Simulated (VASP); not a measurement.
# Y (P6_3/mmc) in VASP: single point with PBE+D4

Aim: the single point of Y with PBE+D4.

Everything below comes from runs of VASP 6.6.1. Logs are shortened: lines on timing, memory, paths and dates and some standing lists are left out, and cuts for length are marked.

### Step 1. The cell of the first run

The structure is hexagonal, space group P6_3/mmc (No. 194). The conventional cell has a = 3.600 Å, b = 3.600 Å, c = 5.620 Å, α = 90.00°, β = 90.00°, γ = 120.00°. Y (site symmetry -6m2) has 12 Y at 3.50 to 3.60 Å within 4.6 Å.

### Step 2. Single point, PBE+D4

The input, INCAR:

```
  ALGO = Normal
  EDIFF = 1E-6
  ENCUT = 500
  GGA = PE
  GGA_COMPAT = F
  ISIF = 2
  ISMEAR = 0
  IVDW = 13
  LASPH = T
  LCHARG = T
  LELF = T
  LREAL = F
  LVHAR = T
  LWAVE = F
  NBANDS = 18
  NELM = 120
  PREC = Accurate
  SIGMA = 0.1
```

The input, KPOINTS:

```
k-points
0
Gamma
  6 6 4
```

The input, POSCAR:

```
Y
1.0
    3.6000000000      0.0000000000      0.0000000000
   -1.8000000000      3.1176915000      0.0000000000
    0.0000000000      0.0000000000      5.6200000000
Y
2
Direct
    0.3333333000      0.6666667000      0.2500000000
    0.6666667000      0.3333333000      0.7500000000
```

Potentials or basis: VASP PAW PBE potentials, release 64 (Y_sv).

On the command line:

```
> cat potpaw_PBE.64/Y_sv/POTCAR > POTCAR
> mpirun -np 1 vasp_std > vasp.out
```

OUTCAR:

```text
EDIFF = 1E-6
   ENCUT = 500
   GGA = PE
   ISIF = 2
   ISMEAR = 0
   IVDW = 13
   LASPH = T
   LREAL = F
   NELM = 120
   PREC = Accurate

 ion  position               nearest neighbor table
   1  0.333  0.667  0.250-   2 3.50   2 3.50   2 3.50   2 3.50   2 3.50   2 3.50
   2  0.667  0.333  0.750-   1 3.50   1 3.50   1 3.50   1 3.50   1 3.50   1 3.50

  LATTYP: Found a hexagonal cell.
 ALAT       =     3.6000000000
 C/A-ratio  =     1.5611111111

  Lattice vectors:

 A1 = (   3.6000000000,   0.0000000000,   0.0000000000)
 A2 = (  -1.8000000000,   3.1176915000,   0.0000000000)
 A3 = (   0.0000000000,   0.0000000000,   5.6200000000)

Analysis of symmetry for initial positions (statically):
=====================================================================
 Subroutine PRICEL returns:
 Original cell was already a primitive cell.

 Routine SETGRP: Setting up the symmetry group for a
 hexagonal supercell.

 Subroutine GETGRP returns: Found 24 space group operations
 (whereof 12 operations were pure point group operations)
 out of a pool of 24 trial point group operations.

The static configuration has the point symmetry D_3d.
 The point group associated with its full space group is D_6h.

Analysis of symmetry for dynamics (positions and initial velocities):
=====================================================================
 Subroutine PRICEL returns:
 Original cell was already a primitive cell.

 Routine SETGRP: Setting up the symmetry group for a
 hexagonal supercell.

 Subroutine GETGRP returns: Found 24 space group operations
 (whereof 12 operations were pure point group operations)
 out of a pool of 24 trial point group operations.

The dynamic configuration has the point symmetry D_3d.
 The point group associated with its full space group is D_6h.

 Subroutine INISYM returns: Found 24 space group operations
 (whereof 12 operations are pure point group operations),
 and found     1 'primitive' translations

----------------------------------------------------------------------------------------

                                     Primitive cell

  volume of cell :      63.0771

  direct lattice vectors                    reciprocal lattice vectors
     3.600000000  0.000000000  0.000000000     0.277777778  0.160375072  0.000000000
    -1.800000000  3.117691500  0.000000000     0.000000000  0.320750145  0.000000000
[... 79 lines left out ...]
   ENCUT  =  500.0 eV  36.75 Ry    6.06 a.u.   6.56  6.56 10.25*2*pi/ulx,y,z
   NELM   =    120;   NELMIN=  2; NELMDL= -5     # of ELM steps
   EDIFF  = 0.1E-05   stopping-criterion for ELM
   LREAL  =      F    real-space projection
   EDIFFG = 0.1E-04   stopping-criterion for IOM
   NSW    =      0    number of steps for IOM
   IBRION =     -1    ionic relax: 0-MD 1-quasi-New 2-CG
   NFREE  =      0    steps in history (QN), initial steepest desc. (CG)
   ISIF   =      2    stress and relaxation
   ISYM   =      2    0-nonsym 1-usesym 2-fastsym
   POTIM  = 0.5000    time-step for ionic-motion
   TEBEG  =    0.0;   TEEND  =   0.0 temperature during run
   PSTRESS=    0.0 pullay stress
   NELECT =      22.0000    total number of electrons
   NUPDOWN=      -1.0000    fix difference up-down
   EMIN   =  10.00;   EMAX   =-10.00  energy-range for DOS
   EFERMI =   0.00;   METHOD = LEGACY
   ISMEAR =     0;   SIGMA  =   0.10  broadening in eV -4-tet -1-fermi 0-gaus
   EFERMI_NEDOS =   21; number of points for ismear=-14 and -15
   IALGO  =     38    algorithm
   IMIX   =      4    mixing-type and parameters
     AMIX     =   0.40;   BMIX     =  1.00
     AMIX_MAG =   1.60;   BMIX_MAG =  1.00
  volume/ion in A,a.u.               =      31.54       212.83
  Fermi-wavevector in a.u.,A,eV,Ry     =   1.152369  2.177663 18.067930  1.327955
  Thomas-Fermi vector in A             =   2.289021
   LORBIT       =      0    0 simple, 1 ext, 2 COOP (PROOUT), +10 PAW based schemes
   GGA     = PE    functional components
   LHFCALC =     F    Hartree Fock is set to
   AEXX    =    0.0000 exact exchange contribution
   IVDW    =    13    specifies the selected vdW correction
   LEPSILON=     F    determine dielectric tensor
   LRPA    =     F    only Hartree local field effects (RPA)
 non-spin polarized calculation
 Gauss-broadening in eV      SIGMA  =   0.10
  energy-cutoff  :      500.00
  volume of cell :       63.08
 maximum number of plane-waves:      1641
 NGX is ok and might be reduce to    28

 number of electron      22.0000002 magnetization

 Free energy of the ion-electron system (eV)
  ---------------------------------------------------
  ext. energy  EPLUGINS =         0.00000000
  ---------------------------------------------------
  free energy    TOTEN  =       -12.87490366 eV

  energy without entropy =      -12.85435755  energy(sigma->0) =      -12.86463060

 E-fermi :   3.2507     XC(G=0):  -9.5855

 val. band max:        3.2421608892   @ k =   0.1667   0.1667   0.0000
 cond. band min:       3.2658770172   @ k =   0.5000   0.0000   0.5000
 fundamental gap:      0.0237161280
 Fermi energy:         3.2506793505

 k-point     1 :       0.0000    0.0000    0.0000
  band No.  band energies     occupation
      1     -39.3986      2.00000
      2     -39.3097      2.00000
      3     -19.7241      2.00000
      4     -19.1859      2.00000
      5     -19.1859      2.00000
      6     -19.0824      2.00000
[... 418 lines left out ...]
      5     -19.4231      2.00000
      6     -19.4231      2.00000
[... 10 lines left out ...]
     17       7.8705      0.00000
     18       7.8705      0.00000

------------------------ aborting loop because EDIFF is reached ----------------------------------------

  DFT-D4 for vdW energy calculation

  Edisp (eV):   -0.50012

  FORCE on cell =-STRESS in cart. coord.  units (eV):
  Direction    XX          YY          ZZ          XY          YZ          ZX
  --------------------------------------------------------------------------------------
  -------------------------------------------------------------------------------------
  Total       0.31723     0.31723     0.05511     0.00000     0.00000     0.00000
  in kB       8.05772     8.05772     1.39989     0.00000     0.00000     0.00000
  external pressure =        5.84 kB  Pullay stress =        0.00 kB

 VOLUME and BASIS-vectors are now :
 -----------------------------------------------------------------------------
  energy-cutoff  :      500.00
  volume of cell :       63.08
      direct lattice vectors                 reciprocal lattice vectors
     3.600000000  0.000000000  0.000000000     0.277777778  0.160375072  0.000000000
    -1.800000000  3.117691500  0.000000000     0.000000000  0.320750145  0.000000000
     0.000000000  0.000000000  5.620000000     0.000000000  0.000000000  0.177935943

 POSITION                                       TOTAL-FORCE (eV/Angst)
 -----------------------------------------------------------------------------------
     -0.00000      2.07846      1.40500         0.000000      0.000000      0.000000
      1.80000      1.03923      4.21500        -0.000000     -0.000000      0.000000
 -----------------------------------------------------------------------------------
    total drift:                               -0.000044      0.000026     -0.000001

  FREE ENERGIE OF THE ION-ELECTRON SYSTEM (eV)
  ---------------------------------------------------
  free  energy   TOTEN  =       -13.3750273956 eV

  energy  without entropy=      -13.3544812780  energy(sigma->0) =      -13.36475434
```

OSZICAR:

```text
N       E                     dE             d eps       ncg     rms          rms(c)
DAV:   1     0.863625225501E+02    0.86363E+02   -0.11245E+04   756   0.114E+03
DAV:   2    -0.609157957203E+01   -0.92454E+02   -0.91022E+02   974   0.254E+02
DAV:   3    -0.130522996718E+02   -0.69607E+01   -0.68964E+01  1280   0.423E+01
DAV:   4    -0.132340424807E+02   -0.18174E+00   -0.18165E+00   906   0.694E+00
DAV:   5    -0.132403211768E+02   -0.62787E-02   -0.62780E-02  1088   0.921E-01    0.341E+01
DAV:   6    -0.129312810513E+02    0.30904E+00   -0.40504E-01   800   0.395E+00    0.212E+01
DAV:   7    -0.128874841877E+02    0.43797E-01   -0.83100E-01  1016   0.516E+00    0.184E+00
DAV:   8    -0.128754539380E+02    0.12030E-01   -0.14927E-01   938   0.223E+00    0.936E-01
DAV:   9    -0.128748242267E+02    0.62971E-03   -0.37487E-03  1020   0.377E-01    0.363E-01
DAV:  10    -0.128749216484E+02   -0.97422E-04   -0.12140E-03   850   0.300E-01    0.201E-01
DAV:  11    -0.128749059336E+02    0.15715E-04   -0.63762E-05  1090   0.631E-02    0.223E-02
DAV:  12    -0.128749031968E+02    0.27368E-05   -0.19508E-05   820   0.371E-02    0.356E-02
DAV:  13    -0.128749036634E+02   -0.46659E-06   -0.52517E-06   810   0.208E-02
   1 F= -.13375027E+02 E0= -.13364754E+02  d E =-.205461E-01
```

Run time: 53 s. Hardware: 1 thread of Intel Xeon 8481C, shared host; peak memory 0.19 GiB.

Results:

| Property | Result |
| --- | --- |
| Free energy | -13.3750 eV |
| Pressure | 0.6 GPa |
| Band gap on the k mesh | zero (bands 11 and 12 overlap by 1.50 eV) |
| Dispersion energy per atom | -0.250 eV |

The gap in the log of VASP goes by the Fermi energy; the results here count the filled bands.